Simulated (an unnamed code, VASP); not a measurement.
# Zn2Si3N3: VASP beside the unnamed code

```xyz
16
Lattice="2.9000 0.0000 0.0000 -1.4500 2.5115 0.0000 0.0000 0.0000 26.2000" Properties=species:S:1:pos:R:3 pbc="T T T"
Zn    1.4500    0.8372   16.6999
Zn    0.0000    1.6743    9.5001
Zn    1.4500    0.8372   11.9000
Zn    0.0000    1.6743   14.3000
Si    0.0000    0.0000    1.2000
Si    0.0000    0.0000   25.0000
Si    1.4500    0.8372   21.0989
Si    1.4500    0.8372   18.6989
Si    0.0000    1.6743    5.1011
Si    0.0000    1.6743    7.5011
N     0.0000    1.6743    1.7004
N     1.4500    0.8372   24.4996
N     0.0000    0.0000   21.5993
N     0.0000    0.0000   18.2011
N     0.0000    0.0000    4.6007
N     0.0000    0.0000    7.9989
```

Alike in both runs: task relaxation of cell and atoms; functional PBE; k mesh 6 × 6 × 1; occupations gaussian, width 0.2 eV; no spin polarisation.

|  | VASP | unnamed code |
| --- | --- | --- |
| version | VASP 6.6.1 | unnamed code |
| potentials or method | VASP PAW PBE potentials, release 64 (Zn, Si, N), cutoff 600 eV | scalar-relativistic, plane waves, PAW |
| valence electrons in the cell | 102 | 102 |

|  | VASP | unnamed code | unnamed code less VASP |
| --- | --- | --- | --- |
| gap on the k mesh at the Fermi level, each at its own relaxed structure (eV) | none | none | - |
| relaxed volume (Å³/atom) | 14.49 | 14.89 | +0.403 |
| relaxed length of the cell vector where the two differ most in proportion (Å) | 32.114 | 33.237 | +1.1232 |

A gap of «none» marks a metal or a gap that the smearing closes.

The k mesh is coarse, so the values compare programs but aren't converged. Noted on VASP's run: the volume moved by over 15 %.

Cost of the runs:

|  | VASP | unnamed code |
| --- | --- | --- |
| wall time | not given | 5.6 min |
| run on | 1 core | 1 thread |
| processor | AMD EPYC 7R13 (Zen 3) | AMD EPYC 7571 |
| launch command | `mpirun -np 1 vasp_std > vasp.out` | `dft run input.yaml --threads 1 --pin off --max-ram 2560MiB --backend cpu --events-out ev --progress --plain --runs-dir out` |

Each time is that of a single run on a host shared with other jobs, which can slow it. The unnamed code's time covers its whole relaxation, of 16 steps. The unnamed code was a development build. These times show the scale of the cost.
